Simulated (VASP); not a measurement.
Wanted: the native input for a VASP 6.6.1 run.

| Property | Result |
| --- | --- |
| Task | single point |
| Functional | PBEsol |
| Potentials or basis | VASP PAW PBE potentials, release 64 (Li_sv, S) |
| Cutoff | 650 eV |
| k mesh | 2 × 2 × 2 |
| Occupations | methfessel-paxton, width 0.1 eV |
| Spin | no spin polarisation |
| Dipole correction | no |
| Further INCAR settings | ALGO = Normal; EDIFF = 1e-06; NBANDS = 21 |

The structure of Li2S lies in POSCAR:

```
Li2S
1.0
    0.0000000000      5.6890000000      5.6890000000
    2.8445000000      0.0000000000      2.8445000000
    2.8445000000      2.8445000000      0.0000000000
Li S
4 2
Direct
    0.1273980489      0.2471951134      0.2413329232
    0.3719821586      0.7507771137      0.7495645983
    0.6280738267      0.2452554052      0.2443796801
    0.8746335911      0.7485166110      0.7513740552
    0.0000656530     -0.0008249253      0.0023151696
    0.5011419406      0.0017674459      0.0001190016
```

These files were run (other wordings do the same):

INCAR

```
SYSTEM = Li2S
ALGO     = Normal         ! electronic algorithm
EDIFF    = 1E-6           ! SCF threshold, eV
ENCUT    = 650            ! plane-wave cutoff, eV
GGA      = PS             ! functional
GGA_COMPAT= .FALSE.      
ISIF     = 2              ! what is computed and relaxed
ISMEAR   = 1              ! smearing method
LASPH    = .TRUE.         ! aspherical terms in the spheres
LCHARG   = .FALSE.        ! write CHGCAR
LREAL    = .FALSE.        ! projectors in reciprocal space
LWAVE    = .FALSE.        ! write WAVECAR
NBANDS   = 21             ! bands
NELM     = 120            ! most SCF steps
PREC     = Accurate       ! precision mode
SIGMA    = 0.1            ! smearing width, eV
```

KPOINTS

```
k-points
0
G
  2 2 2
  0 0 0
```

Potentials or basis: VASP PAW PBE potentials, release 64 (Li_sv, S).

Launch:

```sh
$ cat potpaw_PBE.64/Li_sv/POTCAR potpaw_PBE.64/S/POTCAR > POTCAR
$ mpirun -np 1 vasp_std > vasp.out
```

It gave:

```
Pressure               : 0.7 GPa
Largest force          : 0.141 eV/Å
Band gap on the k mesh : 3.12 eV
```

Caveat: the k points lie up to 0.92 Å⁻¹ apart; the PAW data sets were made with another functional, which shifts forces and pressure a little.

It took 56 s on 1 thread of Intel Xeon 8259CL, on a shared host, peak memory 0.27 GiB.
